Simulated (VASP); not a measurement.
## Cd2SeO: single point with PBE

Crystal: Cd2SeO.

```
O Se Cd
1.0
     3.93263    0.00000    0.00000
    -1.96631    3.40575    0.00000
     0.00000    0.00000    6.54928
O Se Cd
1 1 2
Cartesian
  1.9663 1.1353 0.0348
  0.0000 2.2705 3.1939
  1.9663 1.1353 4.4096
  0.0000 2.2705 0.5483
```

```
Program             : VASP 6.6.1
Task                : single point
Functional          : PBE
Potentials or basis : VASP PAW PBE potentials, release 64 (O, Se, Cd)
Cutoff              : 600 eV
k mesh              : 6 × 6 × 2
Occupations         : fermi-dirac, width 0.02 eV
Spin                : non-collinear spin, zero start, spin-orbit coupling
Starting moments    : [[0, 0, 0], [0, 0, 0], [0, 0, 0], [0, 0, 0]] μB
```

```yaml
Pressure: 2.8 GPa
Largest_force: 0.138 eV/Å
Net_moment: 0.00 μB per cell
Valence_electrons_inside_the_program's_atomic_spheres: O 4.88; Se 3.89; Cd 10.38, 10.20
```

Forces in eV/Å, atoms in the order of the input:
```
O    0.000  0.000  0.138
Se   0.000  0.000 -0.114
Cd   0.000  0.000 -0.041
Cd   0.000  0.000  0.017
```

Stress tensor (GPa, compression positive):
```
2.57 0.00 0.00
0.00 2.57 0.00
0.00 0.00 3.11
```

Moments on the atoms (μB; x, y, z):
```
O   0.00 0.00 0.00
Se  0.00 0.00 0.00
Cd  0.00 0.00 0.00
Cd  0.00 0.00 0.00
```

Run time: 4.5 min on 1 thread of Intel(R) Xeon(R) Processor (Emerald Rapids), with other jobs on the host, peak memory 0.54 GiB.

Caveat: the k points lie up to 0.48 Å⁻¹ apart.
